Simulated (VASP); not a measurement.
# Ti16Si32B (a cell with a defect) in VASP: single point with PBE

Aim: the single point of Ti16Si32B (a cell with a defect) with PBE.

Program: VASP 6.6.1. These are calculated values, not measurements. Logs are shortened: lines on timing, memory, paths and dates and some standing lists are left out, and cuts for length are marked.

## (1) The cell of the first run

The cell holds a defect, 49 atoms: a = 9.568 Å, b = 9.568 Å, c = 9.814 Å, α = 104.25°, β = 104.25°, γ = 119.67°.

## (2) Single point, PBE

Input file INCAR:

```
SYSTEM = Ti16Si32B
PREC = Accurate ; ENCUT = 520
EDIFF = 1E-7 ; ISMEAR = 1
SIGMA = 0.1 ; LREAL = Auto
LASPH = .True. ; NELM = 60
ALGO = Normal ; ISIF = 2
LWAVE = .False. ; LCHARG = .False.
GGA = PE ; NBANDS = 192
LUSENCCL = .False.
```

Input file KPOINTS:

```
regular mesh
0
Gamma
  2 2 2
  0 0 0
```

Input file POSCAR:

```
Ti16Si32B
1.0
    4.8081252100      8.2721766700      0.0000000000
    4.8081252100     -8.2721766700      0.0000000000
   -4.8081252100      0.0000000000     -8.5559772500
Ti Si B
16 32 1
Direct
    0.2512085100      0.2503742000     -0.0022165300
    0.3804392300      0.1260954800      0.2494210200
    0.2473846600      0.2531609300      0.4961624900
    0.3753791700      0.1344585400      0.7521308600
    0.2523055700      0.7506149700      0.0027374400
    0.3908792400      0.6200381300      0.2369909800
    0.2267463600      0.7771290400      0.5121100100
    0.3753903400      0.6298210500      0.7440097700
    0.7561678600      0.2555674500      0.0035760900
    0.8812933500      0.1320785000      0.2488099100
    0.7467364500      0.2502950400      0.5000816300
    0.8699165700      0.1256184700      0.7467564600
    0.7510220100      0.7523291000     -0.0034257900
    0.8804442700      0.6314432100      0.2523602700
    0.7472466000      0.7528350700      0.4963639500
    0.8743541300      0.6288897000      0.7510334100
    0.4206265200      0.0917132500      0.0012922300
    0.0888579900      0.4151477200     -0.0018889400
    0.0424404300      0.4749497000      0.2627209300
    0.2072071200      0.2763928700      0.2398781700
    0.4113548100      0.0909647900      0.5024872800
    0.0811774000      0.4088476800      0.5019461600
    0.0366891000      0.4650333400      0.7511731300
    0.2055082800      0.2914409800      0.7473346300
    0.4130169000      0.5887443700     -0.0128619900
    0.0931751100      0.9145050600     -0.0003596000
    0.0428084200      0.9630063900      0.2470223300
    0.2112994800      0.7988502100      0.2493636700
    0.4378162200      0.5597124400      0.4990492900
    0.0736983200      0.9299264400      0.5010068300
    0.0344135500      0.9616910100      0.7489790100
    0.2103858600      0.7919971900      0.7604540800
    0.9136713300      0.0889818100     -0.0032850500
    0.5933958700      0.4180165000      0.0016806500
    0.5452834400      0.4563883800      0.2487151900
    0.7118310100      0.2894080100      0.2508058400
    0.9077393000      0.0868481300      0.4968760500
    0.5896161200      0.4105335300      0.4971336900
    0.5353356800      0.4633452100      0.7504118500
    0.7106514800      0.2920105400      0.7513058300
    0.9147637500      0.5874680100     -0.0009637600
    0.5880916000      0.9190786000     -0.0009535800
    0.5407395600      0.9616601600      0.2491597700
    0.7197624900      0.7939071900      0.2481336300
    0.9055239400      0.5852607000      0.4984680400
    0.5754846200      0.9063596900      0.4969830200
    0.5346745400      0.9677492500      0.7525644400
    0.7127707900      0.7991243700      0.7504874400
    0.3139678400      0.6540712900      0.4128322300
```

Potentials or basis: VASP PAW PBE potentials, release 64 (Ti_sv, Si, B).

Command:

```
> cat potpaw_PBE.64/Ti_sv/POTCAR potpaw_PBE.64/Si/POTCAR potpaw_PBE.64/B/POTCAR > POTCAR
> mpirun -np 1 vasp_std > vasp.out
```

OUTCAR:

```text
SYSTEM = Ti16Si32B
   PREC = Accurate
   ENCUT = 520
   EDIFF = 1E-7
   ISMEAR = 1
   LREAL = Auto
   LASPH = .True.
   NELM = 60
   ISIF = 2
   GGA = PE

 ion  position               nearest neighbor table
   1  0.251  0.250  0.998-  20 2.49  31 2.53  24 2.55  35 2.56  18 2.71  17 2.71  26 2.80  33 2.80
                            34 2.83  25 2.86
   2  0.380  0.126  0.249-  38 2.51  17 2.53  26 2.53  21 2.55  20 2.68  43 2.69  28 2.72  35 2.75
                            36 2.75  27 2.80
   3  0.247  0.253  0.496-  20 2.53  27 2.54  39 2.55  24 2.56  29 2.56  22 2.66  21 2.70  30 2.71
                            37 2.83  38 2.84
   4  0.375  0.134  0.752-  34 2.51  21 2.52  17 2.55  30 2.60  47 2.70  24 2.70  39 2.74  40 2.79
                            31 2.82  32 2.88
   5  0.252  0.751  0.003-  32 2.47  28 2.51  43 2.52  23 2.53  26 2.67  25 2.67  18 2.77  41 2.79
                            42 2.81  17 2.84
   6  0.391  0.620  0.237-  49 2.05  25 2.47  18 2.55  46 2.59  35 2.63  44 2.69  29 2.75  43 2.80
                            20 2.87  28 2.97  19 3.02
   7  0.227  0.777  0.512-  49 1.96  32 2.45  30 2.53  47 2.59  19 2.61  28 2.61  45 2.63  21 2.67
                            46 2.99
   8  0.375  0.630  0.744-  25 2.48  22 2.53  42 2.56  29 2.63  39 2.70  32 2.71  47 2.78  48 2.78
                            24 2.83  23 2.85
   9  0.756  0.256  0.004-  36 2.54  47 2.54  40 2.55  19 2.57  33 2.68  34 2.69  41 2.78  42 2.78
[... 19 lines left out ...]
  19  0.042  0.475  0.263-  49 2.08  22 2.57   9 2.57   7 2.61  14 2.64  36 2.71  18 2.71  28 2.75
                            10 2.80  20 3.01   6 3.02  45 3.14
  20  0.207  0.276  0.240-   1 2.49  33 2.53   3 2.53  29 2.57  27 2.64   2 2.68  10 2.75  35 2.78
                             6 2.87  19 3.01  26 3.12
  21  0.411  0.091  0.502-   4 2.52   2 2.55  28 2.57  40 2.58   7 2.67  38 2.69   3 2.70  11 2.80
                            30 2.80  46 2.89
  22  0.081  0.409  0.502-  10 2.50   8 2.53  23 2.56  19 2.57  37 2.66   3 2.66  11 2.77  45 2.91
                            29 2.99  24 3.12
  23  0.037  0.465  0.751-   5 2.53  11 2.55  22 2.56  18 2.56  32 2.68  16 2.70  40 2.71  12 2.80
                            24 2.83   8 2.85
  24  0.206  0.291  0.747-  25 2.53   1 2.55   3 2.56  37 2.58   4 2.70  39 2.73  31 2.75  12 2.79
                             8 2.83  23 2.83  30 3.08  22 3.12
  25  0.413  0.589  0.987-   6 2.47   8 2.48  24 2.53   5 2.67  44 2.67  42 2.70  18 2.75  13 2.77
                             1 2.86  34 2.91  39 3.09
  26  0.093  0.915  1.000-  16 2.52   2 2.53  27 2.57  31 2.59   5 2.67  17 2.72  41 2.72   1 2.80
                            13 2.83  33 2.93  32 3.06  20 3.12  28 3.12
  27  0.043  0.963  0.247-   3 2.54  13 2.55  30 2.55  26 2.57  20 2.64  44 2.69  10 2.73  28 2.75
                            14 2.78   2 2.80
  28  0.211  0.799  0.249-   5 2.51  21 2.57  41 2.57   7 2.61   2 2.72  43 2.74  27 2.75  19 2.75
                            14 2.76   6 2.97  26 3.12
  29  0.438  0.560  0.499-  49 1.97  38 2.49  48 2.51   3 2.56  20 2.57  15 2.61   8 2.63   6 2.75
                            46 2.91  39 2.94  22 2.99  35 3.02
  30  0.074  0.930  0.501-  31 2.52   7 2.53  27 2.55  14 2.58   4 2.60  37 2.67  15 2.70   3 2.71
                            21 2.80  45 2.86  44 3.04  24 3.08
  31  0.034  0.962  0.749-  30 2.52   1 2.53  15 2.54  26 2.59  48 2.68  12 2.72  24 2.75  16 2.78
                             4 2.82  32 2.86
  32  0.210  0.792  0.760-   7 2.45   5 2.47  17 2.54  45 2.67  23 2.68   8 2.71  47 2.73  16 2.76
                            31 2.86   4 2.88  26 3.06
  33  0.914  0.089  0.997-  48 2.52  12 2.53  10 2.53  20 2.53   9 2.68  18 2.71  42 2.72  13 2.80
                             1 2.80  26 2.93
  34  0.593  0.418  0.002-   4 2.51  14 2.53  35 2.55  39 2.58  41 2.68   9 2.69  17 2.71  13 2.80
                             1 2.83  25 2.91
  35  0.545  0.456  0.249-  34 2.55  38 2.55  15 2.56   1 2.56   6 2.63   2 2.75  36 2.76  14 2.77
                            20 2.78  44 2.81  29 3.02  45 3.09  17 3.13
  36  0.712  0.289  0.251-  11 2.53   9 2.54  17 2.55  45 2.56  10 2.70  19 2.71  43 2.72   2 2.75
                            35 2.76  14 2.84  38 3.15
  37  0.908  0.087  0.497-  12 2.53  10 2.55  44 2.56  24 2.58  22 2.66  30 2.67  11 2.68  46 2.77
                            15 2.78   3 2.83  43 3.14
  38  0.590  0.411  0.497-  29 2.49   2 2.51  16 2.54  35 2.55  11 2.63  45 2.63  39 2.64  21 2.69
                             3 2.84  15 2.85  36 3.15
  39  0.535  0.463  0.750-  13 2.52   3 2.55  34 2.58  38 2.64   8 2.70  24 2.73   4 2.74  48 2.79
                            16 2.82  40 2.87  29 2.94  25 3.09
  40  0.711  0.292  0.751-  11 2.54   9 2.55  41 2.56  21 2.58  12 2.69  47 2.71  23 2.71   4 2.79
                            16 2.80  39 2.87
  41  0.915  0.587  0.999-  16 2.53  14 2.55  40 2.56  28 2.57  34 2.68  13 2.72  26 2.72   9 2.78
                             5 2.79  18 2.87
  42  0.588  0.919  0.999-  47 2.55  10 2.55   8 2.56  43 2.58  25 2.70  33 2.72  13 2.73   9 2.78
                             5 2.81  17 2.81
  43  0.541  0.962  0.249-   5 2.52  11 2.54  42 2.58  46 2.59   2 2.69  36 2.72  28 2.74   6 2.80
                            10 2.83  44 2.87  37 3.14
  44  0.720  0.794  0.248-  13 2.52  15 2.53  37 2.56  14 2.67  25 2.67   6 2.69  27 2.69  10 2.81
                            35 2.81  43 2.87  30 3.04
  45  0.906  0.585  0.498-  16 2.53  14 2.54  36 2.56  38 2.63   7 2.63  32 2.67  15 2.70  11 2.79
                            30 2.86  22 2.91  35 3.09  19 3.14
  46  0.575  0.906  0.497-  49 2.19  12 2.56   6 2.59  43 2.59  47 2.60  15 2.69  37 2.77  11 2.85
                            21 2.89  29 2.91   7 2.99
  47  0.535  0.968  0.753-   9 2.54  42 2.55   7 2.59  46 2.60   4 2.70  40 2.71  32 2.73   8 2.78
[... 198 lines left out ...]
  0.500000  0.500000  0.000000      1.000000
  0.000000  0.000000  0.500000      1.000000
  0.500000  0.500000  0.500000      1.000000
   k-points           NKPTS =      8   k-points in BZ     NKDIM =      8   number of bands    NBANDS=    192
   number of dos      NEDOS =    301   number of ions     NIONS =     49
   total plane-waves  NPLWV = 414720
   dimension x,y,z NGX =    72 NGY =   72 NGZ =   80
   dimension x,y,z NGXF=   144 NGYF=  144 NGZF=  160
   ions per type =              16  32   1
   NGX,Y,Z   is equivalent  to a cutoff of  12.51, 12.51, 13.55 a.u.
   NGXF,Y,Z  is equivalent  to a cutoff of  25.02, 25.02, 27.10 a.u.
 SYSTEM =  Ti16Si32B
   PREC   = accura    normal or accurate (medium, high low for compatibility)
   ISTART =      0    job   : 0-new  1-cont  2-samecut
   ICHARG =      2    charge: 1-file 2-atom 10-const
   ISPIN  =      1    spin polarized calculation?
   LNONCOLLINEAR =      F non collinear calculations
   LSORBIT =      F    spin-orbit coupling
   LASPH  =      T    aspherical Exc in radial PAW
   ENCUT  =  520.0 eV  38.22 Ry    6.18 a.u.  17.79 17.79 18.25*2*pi/ulx,y,z
   NELM   =     60;   NELMIN=  2; NELMDL= -5     # of ELM steps
   EDIFF  = 0.1E-06   stopping-criterion for ELM
   LREAL  =      T    real-space projection
   EDIFFG = 0.1E-05   stopping-criterion for IOM
   NSW    =      0    number of steps for IOM
   IBRION =     -1    ionic relax: 0-MD 1-quasi-New 2-CG
   NFREE  =      0    steps in history (QN), initial steepest desc. (CG)
   ISIF   =      2    stress and relaxation
   ISYM   =      2    0-nonsym 1-usesym 2-fastsym
   POTIM  = 0.5000    time-step for ionic-motion
   TEBEG  =    0.0;   TEEND  =   0.0 temperature during run
   PSTRESS=    0.0 pullay stress
   NELECT =     323.0000    total number of electrons
   NUPDOWN=      -1.0000    fix difference up-down
   EMIN   =  10.00;   EMAX   =-10.00  energy-range for DOS
   EFERMI =   0.00;   METHOD = LEGACY
   ISMEAR =     1;   SIGMA  =   0.10  broadening in eV -4-tet -1-fermi 0-gaus
   EFERMI_NEDOS =   21; number of points for ismear=-14 and -15
   IALGO  =     38    algorithm
   IMIX   =      4    mixing-type and parameters
     AMIX     =   0.40;   BMIX     =  1.00
     AMIX_MAG =   1.60;   BMIX_MAG =  1.00
  volume/ion in A,a.u.               =      13.89        93.73
  Fermi-wavevector in a.u.,A,eV,Ry     =   1.276960  2.413104 22.186023  1.630627
  Thomas-Fermi vector in A             =   2.409587
   LORBIT       =      0    0 simple, 1 ext, 2 COOP (PROOUT), +10 PAW based schemes
   GGA     = PE    functional components
   LHFCALC =     F    Hartree Fock is set to
   AEXX    =    0.0000 exact exchange contribution
   IVDW    =     0    specifies the selected vdW correction
   LEPSILON=     F    determine dielectric tensor
   LRPA    =     F    only Hartree local field effects (RPA)
 non-spin polarized calculation
 Methfessel and Paxton  Order N= 1 SIGMA  =   0.10
  energy-cutoff  :      520.00
  volume of cell :      680.61
 maximum number of plane-waves:     18342
 NGX is ok and might be reduce to    72

 number of electron     323.0000006 magnetization

 Free energy of the ion-electron system (eV)
  ---------------------------------------------------
  ext. energy  EPLUGINS =         0.00000000
  ---------------------------------------------------
  free energy    TOTEN  =      -328.86136830 eV

  energy without entropy =     -328.85900968  energy(sigma->0) =     -328.86058209

 E-fermi :  10.3347     XC(G=0): -11.7163

 val. band max:       10.3276533115   @ k =   0.5000   0.5000   0.0000
 cond. band min:      10.3375138912   @ k =   0.0000   0.0000   0.0000
 fundamental gap:      0.0098605797
 Fermi energy:        10.3347180874

 k-point     1 :       0.0000    0.0000    0.0000
  band No.  band energies     occupation
      1     -46.1642      2.00000
      2     -46.1363      2.00000
      3     -46.1361      2.00000
      4     -46.1300      2.00000
      5     -46.1268      2.00000
      6     -46.1169      2.00000
[... 1397 lines left out ...]
    172      11.2520     -0.00000
    173      11.3032     -0.00000
 [bands above 173 left out]

------------------------ aborting loop because EDIFF is reached ----------------------------------------

  FORCE on cell =-STRESS in cart. coord.  units (eV):
  Direction    XX          YY          ZZ          XY          YZ          ZX
  --------------------------------------------------------------------------------------
  -------------------------------------------------------------------------------------
  Total        8.7256078     24.6060252      0.5606291      1.5701877      4.8943027      4.1962598
  in kB       20.5405034     57.9237753      1.3197481      3.6962978     11.5214256      9.8781989
  external PRESSURE =      26.5946756 kB  Pullay stress =       0.0000000 kB

 VOLUME and BASIS-vectors are now :
 -----------------------------------------------------------------------------
  energy-cutoff  :      520.00
  volume of cell :      680.61
      direct lattice vectors                 reciprocal lattice vectors
     4.808125210  8.272176670  0.000000000     0.103990636  0.060443583 -0.058438678
     4.808125210 -8.272176670  0.000000000     0.103990636 -0.060443583 -0.058438678
    -4.808125210  0.000000000 -8.555977250     0.000000000  0.000000000 -0.116877356

 POSITION                                       TOTAL-FORCE (eV/Angst)
 -----------------------------------------------------------------------------------
     -2.38580      0.00690     -8.53701         0.193207     -0.015455      0.050525
      1.23623      2.10398     -2.13404        -0.176327     -0.049159      0.073529
      0.02107     -0.04778     -4.24515        -0.008412      0.068744     -0.133002
     -1.16498      1.99294     -6.43521        -0.241309      0.062151      0.029977
      4.80901     -4.12210     -0.02342         0.074910     -0.069847     -0.049753
      3.72113     -1.89564     -2.02769        -0.166870     -0.126753      0.226653
[... 41 lines left out ...]
      3.66094     -0.71433     -6.42115        -0.106061     -0.377749      0.014325
      2.66950     -2.81340     -3.53218         0.075315      0.211782     -0.012796
 -----------------------------------------------------------------------------------
    total drift:                               -0.004175     -0.008073     -0.017669

  FREE ENERGIE OF THE ION-ELECTRON SYSTEM (eV)
  ---------------------------------------------------
  free  energy   TOTEN  =      -328.8613683002 eV

  energy  without entropy=     -328.8590096816  energy(sigma->0) =     -328.86058209
```

It took 5.8 min on 1 × NVIDIA H100 80GB with 1 thread of AMD EPYC 7R13 (Zen 3), shared host; peak memory 2 GiB.

What came out:

```yaml
Free_energy: -328.8614 eV
Pressure: 2.7 GPa
Largest_force: 0.621 eV/Å
Band_gap_on_the_k_mesh: zero (an odd number of electrons rules out a gap without spin polarisation)
```

Forces on the atoms (eV/Å):
```
Ti   0.193 -0.015  0.051
Ti  -0.176 -0.049  0.074
Ti  -0.008  0.069 -0.133
Ti  -0.241  0.062  0.030
Ti   0.075 -0.070 -0.050
Ti  -0.167 -0.127  0.227
Ti   0.108  0.179 -0.277
Ti   0.132  0.107  0.156
Ti   0.174 -0.026 -0.055
Ti  -0.170 -0.149  0.099
Ti  -0.084  0.193 -0.015
Ti   0.008 -0.034  0.034
Ti   0.113 -0.052 -0.065
Ti  -0.050  0.053  0.060
Ti   0.081  0.239 -0.174
Ti  -0.163 -0.048  0.035
Si  -0.040  0.371  0.022
Si  -0.040 -0.473 -0.082
Si  -0.030  0.521  0.240
Si  -0.075 -0.421 -0.052
Si   0.215  0.414  0.068
Si   0.060 -0.573 -0.133
Si  -0.035  0.443  0.075
Si   0.045 -0.358  0.061
Si  -0.073  0.594 -0.167
Si  -0.040 -0.603 -0.032
Si   0.015  0.443  0.073
Si  -0.107 -0.434 -0.009
Si   0.001  0.251 -0.088
Si  -0.016 -0.523 -0.014
Si   0.038  0.410 -0.003
Si   0.051 -0.499  0.007
Si   0.032  0.432  0.012
Si   0.005 -0.542 -0.051
Si   0.046  0.413  0.020
Si   0.027 -0.406  0.018
Si   0.056  0.456  0.027
Si  -0.077 -0.497 -0.118
Si   0.079  0.500  0.074
Si   0.020 -0.485 -0.030
Si   0.017  0.454  0.021
Si  -0.067 -0.324  0.010
Si   0.013  0.536 -0.060
Si  -0.040 -0.487  0.086
Si   0.001  0.407 -0.019
Si   0.143 -0.589  0.008
Si  -0.019  0.403  0.036
Si  -0.106 -0.378  0.014
B    0.075  0.212 -0.013
```

Stress tensor (GPa, compression positive):
```
2.05 0.37 0.99
0.37 5.79 1.15
0.99 1.15 0.13
```

Caveat: the k points lie up to 0.42 Å⁻¹ apart, too coarse for converged energies and pressures of a metal; an odd number of electrons without spin polarisation forces a metal; a magnetic or distorted state may lie lower.
